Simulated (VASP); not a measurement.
# AlN (Cmcm) in VASP: relaxation of cell and atoms with PBEsol

Aim: the relaxation of cell and atoms of AlN with PBEsol.

All numbers are computed with VASP 6.6.1; they aren't measurements. Logs are shortened: lines on timing, memory, paths and dates and some standing lists are left out, and cuts for length are marked.

## 1. The cell of the first run

The structure is orthorhombic, space group Cmcm (No. 63). The conventional cell has a = 2.997 Å, b = 8.575 Å, c = 3.310 Å, α = 90.00°, β = 90.00°, γ = 90.00°. Within 2.8 Å of Al (site symmetry m2m) lie 7 N at 2.09 to 2.66 Å and 2 Al at 2.55 Å. N (site symmetry m2m) has 7 Al at 2.09 to 2.66 Å and 8 N at 2.88 to 3.00 Å within 3.0 Å.

## 2. Relaxation of cell and atoms, PBEsol

The input, INCAR:

```
SYSTEM = AlN
PREC = Accurate ; ENCUT = 1330
EDIFF = 1E-7 ; ISMEAR = -1
SIGMA = 0.03 ; LREAL = .FALSE.
LASPH = .TRUE. ; NELM = 120
ALGO = Normal ; ISIF = 3
LWAVE = .FALSE. ; LCHARG = .FALSE.
GGA = PS ; IBRION = 2
NSW = 100 ; EDIFFG = -0.01
GGA_COMPAT = .FALSE. ; NELMIN = 4
```

The input, KPOINTS:

```
Automatic mesh
0
G
  8 8 6
  0 0 0
```

The input, POSCAR:

```
AlN
1.0
    1.4984509600     -4.2876386800      0.0000000000
    1.4984509600      4.2876386800      0.0000000000
    0.0000000000      0.0000000000      3.3096107300
Al N
2 2
Direct
    0.3868549800      0.6131450200      0.7500000000
    0.6131450200      0.3868549800      0.2500000000
    0.8565043900      0.1434956100      0.2500000000
    0.1434956100      0.8565043900      0.7500000000
```

Potentials or basis: VASP PAW PBE potentials, release 64 (Al, N_h).

Command:

```
cat potpaw_PBE.64/Al/POTCAR potpaw_PBE.64/N_h/POTCAR > POTCAR
mpirun -np 1 vasp_std > vasp.out
```

OUTCAR:

```text
SYSTEM = AlN
   PREC = Accurate
   ENCUT = 1330
   EDIFF = 1E-7
   ISMEAR = -1
   LREAL = .FALSE.
   LASPH = .TRUE.
   NELM = 120
   ISIF = 3
   GGA = PS
   IBRION = 2
   NSW = 100
   EDIFFG = -0.01
   NELMIN = 4

 ion  position               nearest neighbor table
   1  0.387  0.613  0.750-   4 2.09   3 2.25   3 2.25   3 2.25   3 2.25   2 2.55   2 2.55   2 3.24
                             2 3.24   2 3.24   2 3.24
   2  0.613  0.387  0.250-   3 2.09   4 2.25   4 2.25   4 2.25   4 2.25   1 2.55   1 2.55   1 3.24
                             1 3.24   1 3.24   1 3.24
   3  0.857  0.143  0.250-   2 2.09   1 2.25   1 2.25   1 2.25   1 2.25
   4  0.143  0.857  0.750-   1 2.09   2 2.25   2 2.25   2 2.25   2 2.25

  LATTYP: Found a base centered orthorhombic cell.
 ALAT       =     2.9969019200
 B/A-ratio  =     2.8613807155
 C/A-ratio  =     1.1043440254

  Lattice vectors:

 A1 = (   1.4984509600,  -4.2876386800,   0.0000000000)
 A2 = (   1.4984509600,   4.2876386800,   0.0000000000)
 A3 = (   0.0000000000,   0.0000000000,   3.3096107300)

Analysis of symmetry for initial positions (statically):
=====================================================================
 Subroutine PRICEL returns:
 Original cell was already a primitive cell.

 Routine SETGRP: Setting up the symmetry group for a
 base centered orthorhombic supercell.

 Subroutine GETGRP returns: Found  8 space group operations
 (whereof  4 operations were pure point group operations)
 out of a pool of  8 trial point group operations.

The static configuration has the point symmetry C_2h.
 The point group associated with its full space group is D_2h.

Analysis of symmetry for dynamics (positions and initial velocities):
=====================================================================
 Subroutine PRICEL returns:
 Original cell was already a primitive cell.

 Routine SETGRP: Setting up the symmetry group for a
 base centered orthorhombic supercell.

 Subroutine GETGRP returns: Found  8 space group operations
 (whereof  4 operations were pure point group operations)
 out of a pool of  8 trial point group operations.

The dynamic configuration has the point symmetry C_2h.
 The point group associated with its full space group is D_2h.

 Subroutine INISYM returns: Found  8 space group operations
 (whereof  4 operations are pure point group operations),
 and found     1 'primitive' translations

----------------------------------------------------------------------------------------

                                     Primitive cell

  volume of cell :      42.5273

  direct lattice vectors                    reciprocal lattice vectors
[... 123 lines left out ...]
 non-spin polarized calculation
  energy-cutoff  :     1330.00
  volume of cell :       42.53
 maximum number of plane-waves:      4704
   NGX = 27   NGY = 27   NGZ = 19

--------------------------------------- Ionic step        1  -------------------------------------------

 number of electron      16.0000000 magnetization

 Free energy of the ion-electron system (eV)
  ---------------------------------------------------
  ext. energy  EPLUGINS =         0.00000000
  ---------------------------------------------------
  free energy    TOTEN  =       -26.43499586 eV

  energy without entropy =      -26.43472823  energy(sigma->0) =      -26.43486205

------------------------ aborting loop because EDIFF is reached ----------------------------------------

  FORCE on cell =-STRESS in cart. coord.  units (eV):
  Direction    XX          YY          ZZ          XY          YZ          ZX
  --------------------------------------------------------------------------------------
  -------------------------------------------------------------------------------------
  Total       -9.7308760     -3.4952462    -10.1140016      0.0000000      0.0000000      0.0000000
  in kB     -366.6020538   -131.6802752   -381.0359709      0.0000000      0.0000000      0.0000000
  external PRESSURE =    -293.1060999 kB  Pullay stress =       0.0000000 kB
[... 95 lines left out ...]
  FREE ENERGIE OF THE ION-ELECTRON SYSTEM (eV)
  ---------------------------------------------------
  free  energy   TOTEN  =       -28.4724375325 eV

  energy  without entropy=      -28.4724375325  energy(sigma->0) =      -28.47243753

 E-fermi :  11.4816     XC(G=0): -12.3785

 val. band max:       10.8689933100   @ k =   0.1250   0.1250   0.0000
 cond. band min:      13.0147260176   @ k =   0.3750   0.2500   0.0000
 fundamental gap:      2.1457327076
 Fermi energy:        11.4815992933

 k-point     1 :       0.0000    0.0000    0.0000
  band No.  band energies     occupation
      1      -7.4397      2.00000
      2      -3.9605      2.00000
      3       2.5909      2.00000
      4       7.6574      2.00000
      5       8.9153      2.00000
      6       9.4338      2.00000
      7       9.6781      2.00000
      8      10.6761      2.00000
      9      14.1246      0.00000
     10      15.5674      0.00000
     11      18.3055      0.00000
     12      19.3501      0.00000
[... 333 lines left out ...]
      1      -6.0377      2.00000
      2      -3.3953      2.00000
      3       4.1156      2.00000
      4       5.1493      2.00000
      5       6.0686      2.00000
      6       6.6654      2.00000
      7       8.0851      2.00000
      8      10.4258      2.00000
      9      15.6188      0.00000
     10      18.5145      0.00000
     11      18.9266      0.00000
     12      19.4548      0.00000

 [... further k-points ...]

[... ionic steps 4 to 25 ...]

--------------------------------------- Ionic step       26  -------------------------------------------

 number of electron      16.0000000 magnetization

------------------------ aborting loop because EDIFF is reached ----------------------------------------
[... 71 lines left out ...]
--------------------------------------- Ionic step       28  -------------------------------------------

 number of electron      16.0000000 magnetization

 Free energy of the ion-electron system (eV)
  ---------------------------------------------------
  ext. energy  EPLUGINS =         0.00000000
  ---------------------------------------------------
  free energy    TOTEN  =       -29.62447366 eV

  energy without entropy =      -29.62447366  energy(sigma->0) =      -29.62447366

 E-fermi :   7.6839     XC(G=0): -11.0481

 val. band max:        7.0676324075   @ k =   0.1250   0.1250   0.1667
 cond. band min:       9.8547173960   @ k =   0.0000   0.0000   0.0000
 fundamental gap:      2.7870849884
 Fermi energy:         7.6839467764

 k-point     1 :       0.0000    0.0000    0.0000
  band No.  band energies     occupation
      1      -9.4935      2.00000
      2      -7.1264      2.00000
      3       1.0799      2.00000
      4       5.5498      2.00000
      5       5.7058      2.00000
      6       6.2733      2.00000
      7       6.8098      2.00000
      8       6.8239      2.00000
      9       9.8547      0.00000
     10      13.8567      0.00000
     11      14.3570      0.00000
     12      17.0512      0.00000
[... 376 lines left out ...]
  FREE ENERGIE OF THE ION-ELECTRON SYSTEM (eV)
  ---------------------------------------------------
  free  energy   TOTEN  =       -29.6244736564 eV

  energy  without entropy=      -29.6244736563  energy(sigma->0) =      -29.62447366

 reached required accuracy - stopping structural energy minimisation
```

CONTCAR:

```text
AlN
   1.00000000000000
     1.3730809916788831   -5.4653672682091967   -0.0000000000000000
     1.3730809916788831    5.4653672682091967    0.0000000000000000
     0.0000000000000000   -0.0000000000000000    2.7592767523481632
  Al              N
     2     2
Direct
     0.3421763282774192    0.6578236717225808    0.7500000000000000
     0.6578236717225808    0.3421763282774192    0.2500000000000000
     0.8488907785542148    0.1511092214457852    0.2500000000000000
     0.1511092214457852    0.8488907785542148    0.7500000000000000

  0.00000000E+00  0.00000000E+00  0.00000000E+00
  0.00000000E+00  0.00000000E+00  0.00000000E+00
  0.00000000E+00  0.00000000E+00  0.00000000E+00
  0.00000000E+00  0.00000000E+00  0.00000000E+00
```

Wall time 44 min (1 thread of Intel Xeon Platinum 8488C (Sapphire Rapids), shared host); peak memory 0.49 GiB.

Results:

```yaml
Free_energy: -29.6245 eV
Relaxed_volume: 10.35 Å³/atom
Relaxed_cell: a = 5.635 Å, b = 5.635 Å, c = 2.759 Å, α = 90.00°, β = 90.00°, γ = 151.79°
Space_group_after_relaxing_to_0.1_Å: Cmcm (No. 63)
Energy_gained_by_relaxing: 797.4 meV/atom
Ionic_steps: 28
Pressure_after_relaxing: 0.0 GPa
Largest_force_after_relaxing: 0.008 eV/Å
Band_gap_on_the_k_mesh: 2.79 eV (least direct gap 3.03 eV)
```

Forces in eV/Å, atoms in the order of the input:
```
Al   0.000  0.008  0.000
Al   0.000 -0.008  0.000
N    0.000 -0.002  0.000
N    0.000  0.002  0.000
```

The path:
```csv
step,energy change (eV),largest force (eV/Å),pressure (GPa),volume (Å³)
1,0.0000,3.6770,-29.31,42.53
2,-1.9610,1.4424,29.50,31.57
3,-2.0374,1.3564,14.77,32.95
4,-2.6325,1.4356,18.94,33.33
5,-2.6381,1.2930,18.24,33.32
6,-2.9309,1.0627,-7.97,38.03
7,-2.9339,1.0787,-5.93,37.53
8,-3.0936,0.5013,0.92,37.72
9,-3.1038,0.5557,3.46,37.76
10,-3.1526,0.4202,0.33,38.98
11,-3.1647,0.3156,-1.62,39.94
12,-3.1827,0.1752,1.48,40.44
13,-3.1842,0.0687,0.79,40.33
14,-3.1873,0.0596,0.13,40.76
15,-3.1877,0.1186,-0.24,41.01
16,-3.1887,0.0407,0.25,41.13
17,-3.1887,0.0534,0.16,41.11
18,-3.1891,0.0500,-0.06,41.23
19,-3.1891,0.0427,-0.01,41.21
20,-3.1893,0.0149,0.04,41.23
21,-3.1893,0.0069,0.06,41.24
22,-3.1894,0.0081,0.05,41.28
23,-3.1894,0.0169,0.05,41.30
24,-3.1894,0.0134,-0.02,41.34
25,-3.1894,0.0116,-0.04,41.36
26,-3.1895,0.0122,0.02,41.38
27,-3.1895,0.0136,0.04,41.39
28,-3.1895,0.0083,0.01,41.41
```

Final structure:
```xyz
4
Lattice="1.3731 -5.4654 0.0000 1.3731 5.4654 0.0000 0.0000 0.0000 2.7593" Properties=species:S:1:pos:R:3 pbc="T T T"
Al    1.3731    1.7251    2.0695
Al    1.3731   -1.7251    0.6898
N     1.3731   -3.8136    0.6898
N     1.3731    3.8136    2.0695
```

Caveat: a cell axis changed by over 15 % at a fixed basis, so the end point is rough; the PAW data sets were made with another functional, which shifts forces and pressure a little. A k mesh can miss the band edges.
